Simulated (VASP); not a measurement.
# C (I4_1/amd) in VASP: a series of runs

The runs below take C through single point, with r2SCAN.

Program: VASP 6.6.1. These are calculated values, not measurements. Logs are shortened: lines on timing, memory, paths and dates and some standing lists are left out, and cuts for length are marked.

## Step 1: The cell of the first run

Symmetry: I4_1/amd, No. 141, tetragonal system. Conventional cell: a = 2.484 Å, b = 2.484 Å, c = 3.674 Å, α = 90.00°, β = 90.00°, γ = 90.00°. C (site symmetry -4m2) has 4 C at 1.54 Å within 2.1 Å.

## Step 2: Single point, r2SCAN (strain -0.015 along x and y, +0.030 along z)

POSCAR

```
C
1.0
    0.0000000000      1.7566490000      1.8369020000
    1.7566490000      0.0000000000      1.8369020000
    1.7566490000      1.7566490000      0.0000000000
C
2
Direct
    0.5000000000      0.5000000000      0.5000000000
    0.7500000000      0.7500000000      0.7500000000
```

INCAR.step1

```
PREC     = Accurate       # precision mode
ENCUT    = 1430           # plane-wave cutoff, eV
ISMEAR   = 0              # smearing method
SIGMA    = 0.05           # smearing width, eV
LREAL    = False          # projectors in reciprocal space
LASPH    = True           # aspherical terms in the spheres
NELM     = 120            # most SCF steps
NBANDS   = 11             # bands
GGA      = PE             # functional
ALGO     = Normal         # electronic algorithm
EDIFF    = 1E-5           # SCF threshold, eV
LWAVE    = True           # write WAVECAR
LCHARG   = False          # write CHGCAR
GGA_COMPAT= False
```

INCAR.step2

```
PREC     = Accurate       # precision mode
ENCUT    = 1430           # plane-wave cutoff, eV
EDIFF    = 1E-6           # SCF threshold, eV
ISMEAR   = 0              # smearing method
SIGMA    = 0.05           # smearing width, eV
LREAL    = False          # projectors in reciprocal space
LASPH    = True           # aspherical terms in the spheres
NELM     = 120            # most SCF steps
ALGO     = Normal         # electronic algorithm
ISIF     = 2              # what is computed and relaxed
LWAVE    = False          # write WAVECAR
LCHARG   = False          # write CHGCAR
METAGGA  = R2SCAN         # meta-GGA
LMIXTAU  = True         
NBANDS   = 11             # bands
ISTART   = 1            
GGA_COMPAT= False
```

KPOINTS

```
Automatic mesh
0
Gamma
  12 12 12
```

Potentials or basis: VASP PAW PBE potentials, release 64 (C_h).

On the command line:

```sh
> cat potpaw_PBE.64/C_h/POTCAR > POTCAR
> cp INCAR.step1 INCAR
> mpirun -np 1 vasp_std > vasp.out
> cp INCAR.step2 INCAR
> mpirun -np 1 vasp_std > vasp.out
```

OUTCAR:

```text
PREC = Accurate
   ENCUT = 1430
   EDIFF = 1E-6
   ISMEAR = 0
   LREAL = False
   LASPH = True
   NELM = 120
   ISIF = 2
   METAGGA = R2SCAN
   ISTART = 1

 ion  position               nearest neighbor table
   1  0.500  0.500  0.500-
   2  0.750  0.750  0.750-

  LATTYP: Found a body centered tetragonal cell.
 ALAT       =     2.4842768401
 C/A-ratio  =     1.4788223038

  Lattice vectors:

 A1 = (  -1.7566490000,   0.0000000000,   1.8369020000)
 A2 = (   1.7566490000,   0.0000000000,   1.8369020000)
 A3 = (   0.0000000000,   1.7566490000,  -1.8369020000)

Analysis of symmetry for initial positions (statically):
=====================================================================
 Subroutine PRICEL returns:
 Original cell was already a primitive cell.

 Routine SETGRP: Setting up the symmetry group for a
 body centered tetragonal supercell.

 Subroutine GETGRP returns: Found 16 space group operations
 (whereof  8 operations were pure point group operations)
 out of a pool of 16 trial point group operations.

The static configuration has the point symmetry D_2d.
 The point group associated with its full space group is D_4h.

Analysis of symmetry for dynamics (positions and initial velocities):
=====================================================================
 Subroutine PRICEL returns:
 Original cell was already a primitive cell.

 Routine SETGRP: Setting up the symmetry group for a
 body centered tetragonal supercell.

 Subroutine GETGRP returns: Found 16 space group operations
 (whereof  8 operations were pure point group operations)
 out of a pool of 16 trial point group operations.

The dynamic configuration has the point symmetry D_2d.
 The point group associated with its full space group is D_4h.

 Subroutine INISYM returns: Found 16 space group operations
 (whereof  8 operations are pure point group operations),
 and found     1 'primitive' translations

----------------------------------------------------------------------------------------

                                     Primitive cell

  volume of cell :      11.3367

  direct lattice vectors                    reciprocal lattice vectors
     0.000000000  1.756649000  1.836902000    -0.284632844  0.284632844  0.272197428
     1.756649000  0.000000000  1.836902000     0.284632844 -0.284632844  0.272197428
     1.756649000  1.756649000  0.000000000     0.284632844  0.284632844 -0.272197428

  length of vectors
     2.541657858  2.541657858  2.484276840     0.485925047  0.485925047  0.485925047

  position of ions in fractional coordinates (direct lattice)
     0.500000000  0.500000000  0.500000000
     0.750000000  0.750000000  0.750000000

  ion indices of the primitive-cell ions
   primitive index   ion index
                 1           1
                 2           2

----------------------------------------------------------------------------------------

 KPOINTS: Automatic mesh

Automatic generation of k-mesh.
 Grid dimensions read from file:
 generate k-points for:   12   12   12

 Generating k-lattice:

  Cartesian coordinates                     Fractional coordinates (reciprocal lattice)
    -0.023719404  0.023719404  0.022683119     0.083333333 -0.000000000  0.000000000
     0.023719404 -0.023719404  0.022683119    -0.000000000  0.083333333  0.000000000
     0.023719404  0.023719404 -0.022683119     0.000000000  0.000000000  0.083333333

  Length of vectors
     0.040493754  0.040493754  0.040493754

  Shift w.r.t. Gamma in fractional coordinates (k-lattice)
     0.000000000  0.000000000  0.000000000

 Subroutine IBZKPT returns following result:
 ===========================================

 Found    163 irreducible k-points:

 Following reciprocal coordinates:
            Coordinates               Weight
  0.000000  0.000000  0.000000      1.000000
  0.083333 -0.000000  0.000000      8.000000
  0.166667  0.000000  0.000000      8.000000
  0.250000 -0.000000  0.000000      8.000000
  0.333333 -0.000000  0.000000      8.000000
  0.416667 -0.000000  0.000000      8.000000
[... 16 lines left out ...]
  0.500000  0.166667  0.000000      8.000000
 -0.416667  0.166667  0.000000      8.000000
 [... further k-points ...]
   k-points           NKPTS =    163   k-points in BZ     NKDIM =    163   number of bands    NBANDS=     11
   number of dos      NEDOS =    301   number of ions     NIONS =      2
   total plane-waves  NPLWV =  32768
   dimension x,y,z NGX =    32 NGY =   32 NGZ =   32
   dimension x,y,z NGXF=    64 NGYF=   64 NGZF=   64
   ions per type =               2
   NGX,Y,Z   is equivalent  to a cutoff of  20.93, 20.93, 21.41 a.u.
   NGXF,Y,Z  is equivalent  to a cutoff of  41.86, 41.86, 42.83 a.u.
 SYSTEM =  unknown system
   PREC   = accura    normal or accurate (medium, high low for compatibility)
   ISTART =      1    job   : 0-new  1-cont  2-samecut
   ICHARG =      0    charge: 1-file 2-atom 10-const
   ISPIN  =      1    spin polarized calculation?
   LNONCOLLINEAR =      F non collinear calculations
   LSORBIT =      F    spin-orbit coupling
   LASPH  =      T    aspherical Exc in radial PAW
   ENCUT  = 1430.0 eV 105.10 Ry   10.25 a.u.   7.84  7.84  7.66*2*pi/ulx,y,z
   NELM   =    120;   NELMIN=  2; NELMDL=  0     # of ELM steps
   EDIFF  = 0.1E-05   stopping-criterion for ELM
   LREAL  =      F    real-space projection
   EDIFFG = 0.1E-04   stopping-criterion for IOM
   NSW    =      0    number of steps for IOM
   IBRION =     -1    ionic relax: 0-MD 1-quasi-New 2-CG
   NFREE  =      0    steps in history (QN), initial steepest desc. (CG)
   ISIF   =      2    stress and relaxation
   ISYM   =      2    0-nonsym 1-usesym 2-fastsym
   POTIM  = 0.5000    time-step for ionic-motion
   TEBEG  =    0.0;   TEEND  =   0.0 temperature during run
   PSTRESS=    0.0 pullay stress
   NELECT =       8.0000    total number of electrons
   NUPDOWN=      -1.0000    fix difference up-down
   EMIN   =  10.00;   EMAX   =-10.00  energy-range for DOS
   EFERMI =   0.00;   METHOD = LEGACY
   ISMEAR =     0;   SIGMA  =   0.05  broadening in eV -4-tet -1-fermi 0-gaus
   EFERMI_NEDOS =   21; number of points for ismear=-14 and -15
   IALGO  =     38    algorithm
   IMIX   =      4    mixing-type and parameters
     AMIX     =   0.40;   BMIX     =  1.00
     AMIX_MAG =   1.60;   BMIX_MAG =  1.00
  volume/ion in A,a.u.               =       5.67        38.25
  Fermi-wavevector in a.u.,A,eV,Ry     =   1.457503  2.754282 28.903066  2.124315
  Thomas-Fermi vector in A             =   2.574297
   LORBIT       =      0    0 simple, 1 ext, 2 COOP (PROOUT), +10 PAW based schemes
   METAGGA = R2SCAN    functional components
   LHFCALC =     F    Hartree Fock is set to
   AEXX    =    0.0000 exact exchange contribution
   IVDW    =     0    specifies the selected vdW correction
   LEPSILON=     F    determine dielectric tensor
   LRPA    =     F    only Hartree local field effects (RPA)
 non-spin polarized calculation
 Gauss-broadening in eV      SIGMA  =   0.05
  energy-cutoff  :     1430.00
  volume of cell :       11.34
 maximum number of plane-waves:      1418
   NGX = 15   NGY = 15   NGZ = 15

 number of electron       8.0000000 magnetization

 Free energy of the ion-electron system (eV)
  ---------------------------------------------------
  ext. energy  EPLUGINS =         0.00000000
  ---------------------------------------------------
  free energy    TOTEN  =       -19.67417142 eV

  energy without entropy =      -19.67417142  energy(sigma->0) =      -19.67417142

 E-fermi :  11.4798     XC(G=0): -14.2754

 val. band max:       11.1683031619   @ k =   0.0000   0.0000   0.0000
 cond. band min:      14.9506638485   @ k =   0.3333   0.0000   0.3333
 fundamental gap:      3.7823606866
 Fermi energy:        11.4798362522

 k-point     1 :       0.0000    0.0000    0.0000
  band No.  band energies     occupation
      1     -11.7566      2.00000
      2      10.4256      2.00000
      3      11.1683      2.00000
      4      11.1683      2.00000
      5      16.6225      0.00000
      6      16.6225      0.00000
      7      17.2196      0.00000
      8      24.7440      0.00000
      9      31.3526      0.00000
     10      36.8508      0.00000
     11      38.2275      0.00000

 k-point     2 :       0.0833   -0.0000    0.0000
  band No.  band energies     occupation
      1     -11.5555      2.00000
      2       9.5054      2.00000
      3      10.4290      2.00000
      4      10.8373      2.00000
      5      17.0849      0.00000
      6      17.1558      0.00000
      7      17.8720      0.00000
      8      24.9492      0.00000
      9      31.6971      0.00000
     10      35.0832      0.00000
     11      37.1630      0.00000

 k-point     3 :       0.1667    0.0000    0.0000
  band No.  band energies     occupation
      1     -10.9549      2.00000
      2       6.9150      2.00000
      3       9.5606      2.00000
      4      10.1306      2.00000
      5      18.0139      0.00000
      6      18.1047      0.00000
      7      19.0493      0.00000
      8      25.5431      0.00000
      9      32.3730      0.00000
     10      33.8246      0.00000
     11      35.2929      0.00000
[... 267 lines left out ...]
 k-point    23 :       0.5000    0.1667    0.0000
  band No.  band energies     occupation
      1      -5.9182      2.00000
      2      -1.6210      2.00000
      3       5.1169      2.00000
      4       7.1761      2.00000
      5      18.9553      0.00000
      6      22.2926      0.00000
      7      22.3588      0.00000
      8      26.6279      0.00000
      9      32.1195      0.00000
     10      35.7222      0.00000
     11      38.7643      0.00000

 k-point    24 :      -0.4167    0.1667    0.0000
  band No.  band energies     occupation
      1      -5.3053      2.00000
      2      -2.3548      2.00000
      3       4.6406      2.00000
      4       7.5923      2.00000
      5      19.4685      0.00000
      6      21.7970      0.00000
      7      22.2038      0.00000
      8      27.4549      0.00000
      9      31.7918      0.00000
     10      36.2488      0.00000
     11      36.7821      0.00000

 [... further k-points ...]

------------------------ aborting loop because EDIFF is reached ----------------------------------------

  FORCE on cell =-STRESS in cart. coord.  units (eV):
  Direction    XX          YY          ZZ          XY          YZ          ZX
  --------------------------------------------------------------------------------------
  -------------------------------------------------------------------------------------
  Total        0.8991341      0.8991341     -2.3689618      0.0000000      0.0000000      0.0000000
  in kB      127.0717652    127.0717652   -334.7978640      0.0000000      0.0000000      0.0000000
  external PRESSURE =     -26.8847779 kB  Pullay stress =       0.0000000 kB

 VOLUME and BASIS-vectors are now :
 -----------------------------------------------------------------------------
  energy-cutoff  :     1430.00
  volume of cell :       11.34
      direct lattice vectors                 reciprocal lattice vectors
     0.000000000  1.756649000  1.836902000    -0.284632844  0.284632844  0.272197428
     1.756649000  0.000000000  1.836902000     0.284632844 -0.284632844  0.272197428
     1.756649000  1.756649000  0.000000000     0.284632844  0.284632844 -0.272197428

 POSITION                                       TOTAL-FORCE (eV/Angst)
 -----------------------------------------------------------------------------------
      1.75665      1.75665      1.83690         0.000000      0.000000      0.000000
      2.63497      2.63497      2.75535        -0.000000     -0.000000     -0.000000
 -----------------------------------------------------------------------------------
    total drift:                               -0.000000     -0.000000      0.000000

  FREE ENERGIE OF THE ION-ELECTRON SYSTEM (eV)
  ---------------------------------------------------
  free  energy   TOTEN  =       -19.6741714205 eV

  energy  without entropy=      -19.6741714205  energy(sigma->0) =      -19.67417142
```

It took 98 s on 1 thread of Intel Xeon Platinum 8559C (Emerald Rapids), shared host; peak memory 0.22 GiB.

What came out:

* Free energy: -19.6742 eV
* Pressure: -2.7 GPa
* Band gap on the k mesh: 3.78 eV (least direct gap 5.45 eV)

Levels at points of the mesh, in eV from the valence-band top:
| k point | band 1 | band 2 | band 3 | band 4 | band 5 | band 6 | band 7 | band 8 |
| --- | --- | --- | --- | --- | --- | --- | --- | --- |
| (0.00, 0.00, 0.00) | -22.92 | -0.74 | 0.00 | 0.00 | 5.45 | 5.45 | 6.05 | 13.58 |
| (0.50, 0.00, 0.00) | -16.97 | -14.27 | -3.65 | -2.78 | 7.79 | 8.86 | 9.60 | 16.51 |
| (0.50, 0.50, 0.00) | -14.28 | -14.28 | -6.42 | -6.42 | 5.52 | 5.52 | 17.49 | 17.49 |
| (0.50, 0.00, 0.50) | -13.57 | -13.57 | -7.10 | -7.10 | 4.43 | 4.43 | 17.65 | 17.65 |

Caveat: the cell differs from its parent crystal (strain -0.015 along x and y, +0.030 along z); the stress differs along the axes, from -33 to 13 GPa; the PAW data sets were made with another functional, which shifts forces and pressure a little. A k mesh can miss the band edges.

## Step 3: Single point, r2SCAN (strain +0.015 along x and y, -0.015 along z)

POSCAR

```
C
1.0
    0.0000000000      1.8101510000      1.7566490000
    1.8101510000      0.0000000000      1.7566490000
    1.8101510000      1.8101510000      0.0000000000
C
2
Direct
    0.5000000000      0.5000000000      0.5000000000
    0.7500000000      0.7500000000      0.7500000000
```

INCAR.step1

```
SYSTEM = C
PREC = Accurate
ENCUT = 1430
ISMEAR = 0
SIGMA = 0.05
LREAL = .False.
LASPH = .True.
NELM = 120
NBANDS = 11
GGA = PE
ALGO = Normal
EDIFF = 1E-5
LWAVE = .True.
LCHARG = .False.
GGA_COMPAT = .False.
```

INCAR.step2

```
SYSTEM = C
PREC = Accurate
ENCUT = 1430
EDIFF = 1E-6
ISMEAR = 0
SIGMA = 0.05
LREAL = .False.
LASPH = .True.
NELM = 120
ALGO = Normal
ISIF = 2
LWAVE = .False.
LCHARG = .False.
METAGGA = R2SCAN
LMIXTAU = .True.
NBANDS = 11
ISTART = 1
GGA_COMPAT = .False.
```

KPOINTS

```
regular mesh
0
Gamma
  12 12 12
  0 0 0
```

Potentials or basis: VASP PAW PBE potentials, release 64 (C_h).

On the command line:

```sh
> cat potpaw_PBE.64/C_h/POTCAR > POTCAR
> cp INCAR.step1 INCAR
> mpirun -np 1 vasp_std > vasp.out
> cp INCAR.step2 INCAR
> mpirun -np 1 vasp_std > vasp.out
```

Run time: 3 min. Hardware: 1 thread of AMD EPYC 7R13 (Zen 3), shared host; peak memory 0.19 GiB.

The run converged. Its results:

```yaml
Free_energy: -19.6952 eV
Pressure: -9.3 GPa
Band_gap_on_the_k_mesh: 3.56 eV (least direct gap 5.28 eV)
```

Stress tensor (GPa, compression positive):
```
-18.73   0.00   0.00
  0.00 -18.73   0.00
  0.00   0.00   9.50
```

Levels at points of the mesh, in eV from the valence-band top:
| k point | band 2 | band 3 | band 4 | band 5 | band 6 | band 7 |
| --- | --- | --- | --- | --- | --- | --- |
| (0.00, 0.00, 0.00) | -0.45 | -0.45 | 0.00 | 5.28 | 5.68 | 5.68 |
| (0.50, 0.00, 0.00) | -14.16 | -3.50 | -2.96 | 8.09 | 8.42 | 9.22 |
| (0.50, 0.50, 0.00) | -13.45 | -7.15 | -7.15 | 4.21 | 4.21 | 17.48 |
| (0.50, 0.00, 0.50) | -13.92 | -6.69 | -6.69 | 4.94 | 4.94 | 17.27 |

Caveat: the cell differs from its parent crystal (strain +0.015 along x and y, -0.015 along z); the stress differs along the axes, from -19 to 10 GPa; the PAW data sets were made with another functional, which shifts forces and pressure a little. A k mesh can miss the band edges.

(Continued in part 2 of 2.)
